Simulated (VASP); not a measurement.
TiC: single point with PBEsol

Crystal: TiC.

```
Ti C
1.0
     0.00000    2.15000    2.15000
     2.15000    0.00000    2.15000
     2.15000    2.15000    0.00000
Ti C
1 1
Cartesian
  0.0000 0.0000 0.0000
  2.1500 2.1500 2.1500
```

| Quantity | Value |
| --- | --- |
| Program | VASP 6.6.1 |
| Task | single point |
| Functional | PBEsol |
| Potentials or basis | VASP PAW PBE potentials, release 64 (Ti_sv, C) |
| Cutoff | 600 eV |
| k mesh | 8 × 8 × 8 |
| Occupations | gaussian, width 0.1 eV |
| Spin | no spin polarisation |
| Dipole correction | no |
| Further INCAR settings | ALGO = Normal; EDIFF = 1e-06; NBANDS = 15 |

| Property | Result |
| --- | --- |
| Pressure | -1.1 GPa |
| Band gap on the k mesh | zero (bands 8 and 9 overlap by 1.08 eV) |

Levels at points of the mesh, in eV from the Fermi level:
| k point | band 5 | band 6 | band 7 | band 8 | band 9 | band 10 | band 11 | band 12 |
| --- | --- | --- | --- | --- | --- | --- | --- | --- |
| (0.00, 0.00, 0.00) | -12.42 | 0.71 | 0.71 | 0.71 | 1.78 | 1.78 | 1.78 | 1.82 |
| (0.50, 0.00, 0.00) | -8.79 | -5.93 | -2.92 | -2.92 | 3.05 | 3.05 | 4.28 | 8.32 |
| (0.50, 0.50, 0.00) | -10.10 | -3.41 | -1.69 | 0.04 | 0.04 | 2.86 | 3.67 | 3.67 |

Wall time 5.8 s on 1 thread of Intel Xeon 8481C, on a shared host, peak memory 0.14 GiB.

Caveat: the PAW data sets were made with another functional, which shifts forces and pressure a little.
